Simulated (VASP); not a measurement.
# Pd (Fd-3m) in VASP: single point with PBE

Aim: the single point of Pd with PBE.

All numbers are computed with VASP 6.6.1; they aren't measurements. Logs are shortened: lines on timing, memory, paths and dates and some standing lists are left out, and cuts for length are marked.

## Step 1: The cell of the first run

Symmetry: Fd-3m, No. 227, cubic system. The conventional cell has a = 5.771 Å, b = 5.771 Å, c = 5.771 Å, α = 90.00°, β = 90.00°, γ = 90.00°. Within 3.3 Å of Pd (site symmetry -43m) lie 4 Pd at 2.50 Å.

This isn't the form of Pd at room conditions, which is fcc.

## Step 2: Single point, PBE

INCAR

```
SYSTEM = Pd
PREC = Accurate ; ENCUT = 520
EDIFF = 1E-7 ; ISMEAR = -1
SIGMA = 0.06122561905347299 ; LREAL = .False.
LASPH = .True. ; NELM = 80
ALGO = Normal ; ISIF = 2
LWAVE = .False. ; LCHARG = .True.
GGA = PE ; LELF = .True.
LVHAR = .True. ; NBANDS = 17
```

KPOINTS

```
Automatic mesh
0
Gamma
  32 32 32
  0 0 0
```

POSCAR

```
Pd
1.0
    0.0000000000      2.8856978409      2.8856978409
    2.8856978409      0.0000000000      2.8856978409
    2.8856978409      2.8856978409      0.0000000000
Pd
2
Direct
    0.0000000000      0.0000000000      0.0000000000
    0.2500000000      0.2500000000      0.2500000000
```

Potentials or basis: VASP PAW PBE potentials, release 64 (Pd).

Launch:

```sh
$ cat potpaw_PBE.64/Pd/POTCAR > POTCAR
$ mpirun -np 1 vasp_std > vasp.out
```

OUTCAR:

```text
SYSTEM = Pd
   PREC = Accurate
   ENCUT = 520
   EDIFF = 1E-7
   ISMEAR = -1
   LREAL = .False.
   LASPH = .True.
   NELM = 80
   ISIF = 2
   GGA = PE

 ion  position               nearest neighbor table
   1  0.000  0.000  0.000-   2 2.50   2 2.50   2 2.50   2 2.50
   2  0.250  0.250  0.250-   1 2.50   1 2.50   1 2.50   1 2.50

  LATTYP: Found a face centered cubic cell.
 ALAT       =     5.7713956818

  Lattice vectors:

 A1 = (   0.0000000000,   2.8856978409,   2.8856978409)
 A2 = (   2.8856978409,   0.0000000000,   2.8856978409)
 A3 = (   2.8856978409,   2.8856978409,   0.0000000000)

Analysis of symmetry for initial positions (statically):
=====================================================================
 Subroutine PRICEL returns:
 Original cell was already a primitive cell.

 Routine SETGRP: Setting up the symmetry group for a
 face centered cubic supercell.

 Subroutine GETGRP returns: Found 48 space group operations
 (whereof 24 operations were pure point group operations)
 out of a pool of 48 trial point group operations.

The static configuration has the point symmetry T_d .
 The point group associated with its full space group is O_h .

Analysis of symmetry for dynamics (positions and initial velocities):
=====================================================================
 Subroutine PRICEL returns:
 Original cell was already a primitive cell.

 Routine SETGRP: Setting up the symmetry group for a
 face centered cubic supercell.

 Subroutine GETGRP returns: Found 48 space group operations
 (whereof 24 operations were pure point group operations)
 out of a pool of 48 trial point group operations.

The dynamic configuration has the point symmetry T_d .
 The point group associated with its full space group is O_h .

 Subroutine INISYM returns: Found 48 space group operations
 (whereof 24 operations are pure point group operations),
 and found     1 'primitive' translations

----------------------------------------------------------------------------------------

                                     Primitive cell

  volume of cell :      48.0599

  direct lattice vectors                    reciprocal lattice vectors
     0.000000000  2.885697841  2.885697841    -0.173268314  0.173268314  0.173268314
     2.885697841  0.000000000  2.885697841     0.173268314 -0.173268314  0.173268314
     2.885697841  2.885697841  0.000000000     0.173268314  0.173268314 -0.173268314

  length of vectors
     4.080993024  4.080993024  4.080993024     0.300109523  0.300109523  0.300109523

  position of ions in fractional coordinates (direct lattice)
     0.000000000  0.000000000  0.000000000
     0.250000000  0.250000000  0.250000000

  ion indices of the primitive-cell ions
   primitive index   ion index
                 1           1
                 2           2

----------------------------------------------------------------------------------------

 KPOINTS: Automatic mesh

Automatic generation of k-mesh.
 Grid dimensions read from file:
 generate k-points for:   32   32   32

 Generating k-lattice:

  Cartesian coordinates                     Fractional coordinates (reciprocal lattice)
    -0.005414635  0.005414635  0.005414635     0.031250000  0.000000000  0.000000000
     0.005414635 -0.005414635  0.005414635     0.000000000  0.031250000  0.000000000
     0.005414635  0.005414635 -0.005414635     0.000000000  0.000000000  0.031250000

  Length of vectors
     0.009378423  0.009378423  0.009378423

  Shift w.r.t. Gamma in fractional coordinates (k-lattice)
     0.000000000  0.000000000  0.000000000

 Subroutine IBZKPT returns following result:
 ===========================================

 Found    897 irreducible k-points:

 Following reciprocal coordinates:
            Coordinates               Weight
  0.000000  0.000000  0.000000      1.000000
  0.031250  0.000000  0.000000      8.000000
  0.062500  0.000000  0.000000      8.000000
  0.093750  0.000000  0.000000      8.000000
  0.125000  0.000000  0.000000      8.000000
  0.156250  0.000000  0.000000      8.000000
[... 16 lines left out ...]
  0.187500  0.031250  0.000000     24.000000
  0.218750  0.031250  0.000000     24.000000
 [... further k-points ...]
   k-points           NKPTS =    897   k-points in BZ     NKDIM =    897   number of bands    NBANDS=     17
   number of dos      NEDOS =    301   number of ions     NIONS =      2
   total plane-waves  NPLWV =  27000
   dimension x,y,z NGX =    30 NGY =   30 NGZ =   30
   dimension x,y,z NGXF=    60 NGYF=   60 NGZF=   60
   ions per type =               2
   NGX,Y,Z   is equivalent  to a cutoff of  12.22, 12.22, 12.22 a.u.
   NGXF,Y,Z  is equivalent  to a cutoff of  24.44, 24.44, 24.44 a.u.
 SYSTEM =  Pd
   PREC   = accura    normal or accurate (medium, high low for compatibility)
   ISTART =      0    job   : 0-new  1-cont  2-samecut
   ICHARG =      2    charge: 1-file 2-atom 10-const
   ISPIN  =      1    spin polarized calculation?
   LNONCOLLINEAR =      F non collinear calculations
   LSORBIT =      F    spin-orbit coupling
   LASPH  =      T    aspherical Exc in radial PAW
   ENCUT  =  520.0 eV  38.22 Ry    6.18 a.u.   7.59  7.59  7.59*2*pi/ulx,y,z
   NELM   =     80;   NELMIN=  2; NELMDL= -5     # of ELM steps
   EDIFF  = 0.1E-06   stopping-criterion for ELM
   LREAL  =      F    real-space projection
   EDIFFG = 0.1E-05   stopping-criterion for IOM
   NSW    =      0    number of steps for IOM
   IBRION =     -1    ionic relax: 0-MD 1-quasi-New 2-CG
   NFREE  =      0    steps in history (QN), initial steepest desc. (CG)
   ISIF   =      2    stress and relaxation
   ISYM   =      2    0-nonsym 1-usesym 2-fastsym
   POTIM  = 0.5000    time-step for ionic-motion
   TEBEG  =    0.0;   TEEND  =   0.0 temperature during run
   PSTRESS=    0.0 pullay stress
   NELECT =      20.0000    total number of electrons
   NUPDOWN=      -1.0000    fix difference up-down
   EMIN   =  10.00;   EMAX   =-10.00  energy-range for DOS
   EFERMI =   0.00;   METHOD = LEGACY
   ISMEAR =    -1;   SIGMA  =   0.06  broadening in eV -4-tet -1-fermi 0-gaus
   EFERMI_NEDOS =   21; number of points for ismear=-14 and -15
   IALGO  =     38    algorithm
   IMIX   =      4    mixing-type and parameters
     AMIX     =   0.40;   BMIX     =  1.00
     AMIX_MAG =   1.60;   BMIX_MAG =  1.00
  volume/ion in A,a.u.               =      24.03       162.16
  Fermi-wavevector in a.u.,A,eV,Ry     =   1.222242  2.309703 20.325420  1.493876
  Thomas-Fermi vector in A             =   2.357396
   LORBIT       =      0    0 simple, 1 ext, 2 COOP (PROOUT), +10 PAW based schemes
   GGA     = PE    functional components
   LHFCALC =     F    Hartree Fock is set to
   AEXX    =    0.0000 exact exchange contribution
   IVDW    =     0    specifies the selected vdW correction
   LEPSILON=     F    determine dielectric tensor
   LRPA    =     F    only Hartree local field effects (RPA)
 non-spin polarized calculation
  energy-cutoff  :      520.00
  volume of cell :       48.06
 maximum number of plane-waves:      1314
   NGX = 15   NGY = 15   NGZ = 15

 number of electron      20.0000009 magnetization

 Free energy of the ion-electron system (eV)
  ---------------------------------------------------
  ext. energy  EPLUGINS =         0.00000000
  ---------------------------------------------------
  free energy    TOTEN  =        -8.19792410 eV

  energy without entropy =       -8.11474863  energy(sigma->0) =       -8.15633636

 E-fermi :   4.1004     XC(G=0): -10.0140

 val. band max:        4.1003148325   @ k =   0.2500   0.1875   0.0625
 cond. band min:       4.1004632413   @ k =  -0.3750   0.3125   0.0938
 fundamental gap:      0.0001484088
 Fermi energy:         4.1004492410

 k-point     1 :       0.0000    0.0000    0.0000
  band No.  band energies     occupation
      1      -0.4532      2.00000
      2       0.7346      2.00000
      3       0.7346      2.00000
      4       0.8680      2.00000
      5       0.8680      2.00000
      6       0.8680      2.00000
[... 9 lines left out ...]
     16      16.2462      0.00000
     17      16.2463      0.00000

 k-point     2 :       0.0312    0.0000    0.0000
  band No.  band energies     occupation
      1      -0.4389      2.00000
      2       0.7165      2.00000
      3       0.7165      2.00000
      4       0.8682      2.00000
      5       0.8901      2.00000
      6       0.8901      2.00000
[... 9 lines left out ...]
     16      16.4338      0.00000
     17      16.4776      0.00000

 k-point     3 :       0.0625    0.0000    0.0000
  band No.  band energies     occupation
      1      -0.3963      2.00000
      2       0.6809      2.00000
      3       0.6809      2.00000
      4       0.8690      2.00000
      5       0.9372      2.00000
      6       0.9372      2.00000
[... 9 lines left out ...]
     16      16.6862      0.00000
     17      16.7515      0.00000

 k-point     4 :       0.0938    0.0000    0.0000
  band No.  band energies     occupation
      1      -0.3264      2.00000
      2       0.6449      2.00000
      3       0.6449      2.00000
      4       0.8708      2.00000
      5       0.9914      2.00000
      6       0.9914      2.00000
[... 9 lines left out ...]
     16      16.8554      0.00000
     17      17.0878      0.00000

 k-point     5 :       0.1250    0.0000    0.0000
  band No.  band energies     occupation
      1      -0.2310      2.00000
      2       0.6137      2.00000
      3       0.6137      2.00000
      4       0.8744      2.00000
      5       1.0453      2.00000
      6       1.0453      2.00000
[... 9 lines left out ...]
     16      17.0125      0.00000
     17      17.4058      0.00000

 k-point     6 :       0.1562    0.0000    0.0000
  band No.  band energies     occupation
      1      -0.1133      2.00000
      2       0.5895      2.00000
      3       0.5895      2.00000
      4       0.8810      2.00000
      5       1.0945      2.00000
      6       1.0945      2.00000
[... 9 lines left out ...]
     16      17.1380      0.00000
     17      17.5798      0.00000

 k-point     7 :       0.1875    0.0000    0.0000
  band No.  band energies     occupation
      1       0.0220      2.00000
      2       0.5733      2.00000
      3       0.5733      2.00000
      4       0.8922      2.00000
      5       1.1356      2.00000
      6       1.1356      2.00000
[... 9 lines left out ...]
     16      17.2175      0.00000
     17      17.5182      0.00000

 k-point     8 :       0.2188    0.0000    0.0000
  band No.  band energies     occupation
      1       0.1678      2.00000
      2       0.5654      2.00000
      3       0.5654      2.00000
      4       0.9100      2.00000
      5       1.1652      2.00000
      6       1.1652      2.00000
[... 9 lines left out ...]
     16      17.2530      0.00000
     17      17.3889      0.00000
[... 203 lines left out ...]
      1      -0.4009      2.00000
      2       0.6496      2.00000
      3       0.7298      2.00000
      4       0.8678      2.00000
      5       0.8903      2.00000
      6       0.9656      2.00000
[... 9 lines left out ...]
     16      16.4333      0.00000
     17      16.8918      0.00000

 k-point    20 :       0.0938    0.0312    0.0000
  band No.  band energies     occupation
      1      -0.3399      2.00000
      2       0.6110      2.00000
      3       0.6997      2.00000
      4       0.8688      2.00000
      5       0.9375      2.00000
      6       1.0194      2.00000
[... 9 lines left out ...]
     16      16.3089      0.00000
     17      17.0505      0.00000

 k-point    21 :       0.1250    0.0312    0.0000
  band No.  band energies     occupation
      1      -0.2529      2.00000
      2       0.5769      2.00000
      3       0.6696      2.00000
      4       0.8714      2.00000
      5       0.9897      2.00000
      6       1.0747      2.00000
[... 9 lines left out ...]
     16      16.5617      0.00000
     17      17.1536      0.00000

 k-point    22 :       0.1562    0.0313    0.0000
  band No.  band energies     occupation
      1      -0.1424      2.00000
      2       0.5494      2.00000
      3       0.6449      2.00000
      4       0.8764      2.00000
      5       1.0390      2.00000
      6       1.1271      2.00000
[... 9 lines left out ...]
     16      16.8493      0.00000
     17      17.1815      0.00000

 k-point    23 :       0.1875    0.0312    0.0000
  band No.  band energies     occupation
      1      -0.0126      2.00000
      2       0.5296      2.00000
      3       0.6275      2.00000
      4       0.8855      2.00000
      5       1.0813      2.00000
      6       1.1731      2.00000
[... 9 lines left out ...]
     16      17.0686      0.00000
     17      17.1908      0.00000

 k-point    24 :       0.2188    0.0312    0.0000
  band No.  band energies     occupation
      1       0.1301      2.00000
      2       0.5181      2.00000
      3       0.6180      2.00000
      4       0.9006      2.00000
      5       1.1131      2.00000
      6       1.2091      2.00000
[... 9 lines left out ...]
     16      17.0581      0.00000
     17      17.3216      0.00000

 [... further k-points ...]
[... 5 lines left out ...]
  --------------------------------------------------------------------------------------
  -------------------------------------------------------------------------------------
  Total        0.3122179      0.3122179      0.3122179     -0.0000000     -0.0000000     -0.0000000
  in kB       10.4084437     10.4084437     10.4084437     -0.0000000     -0.0000000     -0.0000000
  external PRESSURE =      10.4084437 kB  Pullay stress =       0.0000000 kB

 VOLUME and BASIS-vectors are now :
 -----------------------------------------------------------------------------
  energy-cutoff  :      520.00
  volume of cell :       48.06
      direct lattice vectors                 reciprocal lattice vectors
     0.000000000  2.885697841  2.885697841    -0.173268314  0.173268314  0.173268314
     2.885697841  0.000000000  2.885697841     0.173268314 -0.173268314  0.173268314
     2.885697841  2.885697841  0.000000000     0.173268314  0.173268314 -0.173268314

 POSITION                                       TOTAL-FORCE (eV/Angst)
 -----------------------------------------------------------------------------------
      0.00000      0.00000      0.00000        -0.000000     -0.000000     -0.000000
      1.44285      1.44285      1.44285         0.000000      0.000000      0.000000
 -----------------------------------------------------------------------------------
    total drift:                                0.000000     -0.000000      0.000000

  FREE ENERGIE OF THE ION-ELECTRON SYSTEM (eV)
  ---------------------------------------------------
  free  energy   TOTEN  =        -8.1979240980 eV

  energy  without entropy=       -8.1147486250  energy(sigma->0) =       -8.15633636
```

Run time: 7.4 min. Hardware: 1 thread of Intel Xeon Platinum 8488C (Sapphire Rapids), shared host; peak memory 0.66 GiB.

Results:

- Free energy: -8.1979 eV
- Pressure: 1.0 GPa
- Band gap on the k mesh: zero (bands 10 and 11 overlap by 0.40 eV)
